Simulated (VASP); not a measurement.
# GaN (P6_3mc) in VASP: settings compared, part 2 of 2

VASP 6.6.1. The steps go on from the part before.

## 4. Single point, HSE06

The input, POSCAR:

```
GaN
1.0
    3.2115377864      0.0000000000      0.0000000000
   -1.6057688932      2.7812733083      0.0000000000
    0.0000000000      0.0000000000     10.3568400000
Ga N
4 4
Direct
    0.0000000000      0.0000000000      0.7858680000
    0.6666666667      0.3333333333      0.0373490000
    0.3333333333      0.6666666667      0.5373490000
    0.0000000000      0.0000000000      0.2858680000
    0.0000000000      0.0000000000      0.0930380000
    0.6666666667      0.3333333333      0.3437450000
    0.0000000000      0.0000000000      0.5930380000
    0.3333333333      0.6666666667      0.8437450000
```

The input, INCAR.step1:

```
ALGO = Normal
EDIFF = 1E-5
ENCUT = 520
GGA = PE
ISIF = 2
ISMEAR = -1
KPAR = 4
LASPH = T
LCHARG = F
LREAL = F
LWAVE = T
NBANDS = 46
NELM = 100
PREC = Accurate
SIGMA = 0.05
```

The input, INCAR.step2:

```
ALGO = Normal
EDIFF = 1E-6
ENCUT = 520
GGA = PE
HFSCREEN = 0.2079
ISIF = 2
ISMEAR = -1
ISTART = 1
KPAR = 4
LASPH = T
LCHARG = F
LHFCALC = T
LREAL = F
LWAVE = F
NBANDS = 46
NELM = 100
PREC = Accurate
PRECFOCK = Fast
SIGMA = 0.05
```

The input, KPOINTS:

```
k-points
0
Gamma
  6 6 2
```

Potentials or basis: VASP PAW PBE potentials, release 64 (Ga_d, N).

Started as:

```sh
cat potpaw_PBE.64/Ga_d/POTCAR potpaw_PBE.64/N/POTCAR > POTCAR
cp INCAR.step1 INCAR
mpirun -np 4 vasp_std > vasp.out
cp INCAR.step2 INCAR
mpirun -np 4 vasp_std > vasp.out
```

OUTCAR:

```text
EDIFF = 1E-6
   ENCUT = 520
   GGA = PE
   HFSCREEN = 0.2079
   ISIF = 2
   ISMEAR = -1
   ISTART = 1
   LASPH = T
   LHFCALC = T
   LREAL = F
   NELM = 100
   PREC = Accurate
   PRECFOCK = Fast

 ion  position               nearest neighbor table
   1  0.000  0.000  0.786-   8 1.95   8 1.95   8 1.95   7 2.00
   2  0.667  0.333  0.037-   5 1.94   5 1.94   5 1.94
   3  0.333  0.667  0.537-   7 1.94   7 1.94   7 1.94
   4  0.000  0.000  0.286-   6 1.95   6 1.95   6 1.95   5 2.00
   5  0.000  0.000  0.093-   2 1.94   2 1.94   2 1.94   4 2.00
[... 898 lines left out ...]
  Total       -5.8145189     -5.8145189     -0.1810332      0.0000000      0.0000000      0.0000000
  in kB     -100.7025340   -100.7025340     -3.1353407      0.0000000      0.0000000      0.0000000
  external PRESSURE =     -68.1801362 kB  Pullay stress =       0.0000000 kB

 VOLUME and BASIS-vectors are now :
 -----------------------------------------------------------------------------
  energy-cutoff  :      520.00
  volume of cell :       92.51
      direct lattice vectors                 reciprocal lattice vectors
     3.211537786  0.000000000  0.000000000     0.311377311  0.179773774  0.000000000
    -1.605768893  2.781273308  0.000000000     0.000000000  0.359547549  0.000000000
     0.000000000  0.000000000 10.356840000     0.000000000  0.000000000  0.096554548

 POSITION                                       TOTAL-FORCE (eV/Angst)
 -----------------------------------------------------------------------------------
      0.00000      0.00000      8.13911         0.000000      0.000000      0.011151
      1.60577      0.92709      0.38682         0.000000      0.000000      0.102649
     -0.00000      1.85418      5.56524        -0.000000     -0.000000      0.102649
      0.00000      0.00000      2.96069        -0.000000     -0.000000      0.011151
      0.00000      0.00000      0.96358         0.000000     -0.000000     -0.310712
      1.60577      0.92709      3.56011         0.000000     -0.000000      0.196912
      0.00000      0.00000      6.14200        -0.000000     -0.000000     -0.310712
     -0.00000      1.85418      8.73853        -0.000000     -0.000000      0.196912
 -----------------------------------------------------------------------------------
    total drift:                                0.000002      0.000007     -0.000882

  FREE ENERGIE OF THE ION-ELECTRON SYSTEM (eV)
  ---------------------------------------------------
  free  energy   TOTEN  =       -56.4663772690 eV

  energy  without entropy=      -56.4663772687  energy(sigma->0) =      -56.46637727
```

OUTCAR.step1:

```text
EDIFF = 1E-5
   ENCUT = 520
   GGA = PE
   ISIF = 2
[... 921 lines left out ...]
      0.00000      0.00000      0.96358        -0.000000     -0.000000     -0.213122
      1.60577      0.92709      3.56011         0.000000      0.000000      0.327622
      0.00000      0.00000      6.14200         0.000000      0.000000     -0.213122
     -0.00000      1.85418      8.73853        -0.000000      0.000000      0.327622
 -----------------------------------------------------------------------------------
    total drift:                                0.000001      0.000002     -0.004652

  FREE ENERGIE OF THE ION-ELECTRON SYSTEM (eV)
  ---------------------------------------------------
  free  energy   TOTEN  =       -46.3369453195 eV

  energy  without entropy=      -46.3369369551  energy(sigma->0) =      -46.33694114
```

It took 53 min on 4 MPI ranks of Intel Xeon Platinum 8488C (Sapphire Rapids), shared host; peak memory 0.37 GiB.

Results:

```
Free energy            : -56.4664 eV
Pressure               : -6.8 GPa
Largest force          : 0.311 eV/Å
Band gap on the k mesh : 1.95 eV
```

Forces on the atoms (eV/Å):
```
Ga   0.000  0.000  0.011
Ga   0.000  0.000  0.103
Ga   0.000  0.000  0.103
Ga   0.000  0.000  0.011
N    0.000  0.000 -0.311
N    0.000  0.000  0.197
N    0.000  0.000 -0.311
N    0.000  0.000  0.197
```

Caveat: the stress differs along the axes, from -10 to -0 GPa; the PAW data sets were made with another functional, which shifts forces and pressure a little.

## 5. Summary

| level | cell | k mesh | grid for exact exchange (PRECFOCK) | share of exact exchange | screening parameter | gap on the mesh (eV) | pressure (GPa) | largest force (eV/Å) |
| --- | --- | --- | --- | --- | --- | --- | --- | --- |
| r2SCAN | a = 3.212, b = 3.212, c = 10.357 Å, angles 90.0, 90.0, 120.0°, 8 atoms | 10 × 10 × 3 | - | - | - | 1.21 | -5.4 | 0.26 |
| r2SCAN | a = 3.233, b = 3.233, c = 10.425 Å, angles 90.0, 90.0, 120.0°, 8 atoms | 10 × 10 × 3 | - | - | - | 1.06 | -8.6 | 0.24 |
| HSE06 | a = 3.212, b = 3.212, c = 10.357 Å, angles 90.0, 90.0, 120.0°, 8 atoms | 6 × 6 × 2 | Fast | 0.25 | 0.2079 1/Å | 1.95 | -6.8 | 0.31 |

Alike in all rows: task single point; potentials or basis VASP PAW PBE potentials, release 64 (Ga_d, N); no spin polarisation; cutoff (eV) 520; smearing fermi-dirac 0.05 eV.

Caveats: the PAW data sets were made with another functional, which shifts forces and pressure a little; the stress differs along the axes, from -8 to 1 GPa (at least some runs); the stress differs along the axes, from -12 to -2 GPa (at least some runs); the stress differs along the axes, from -10 to -0 GPa (at least some runs).

Absolute energies hang on the potentials; compare differences alone.
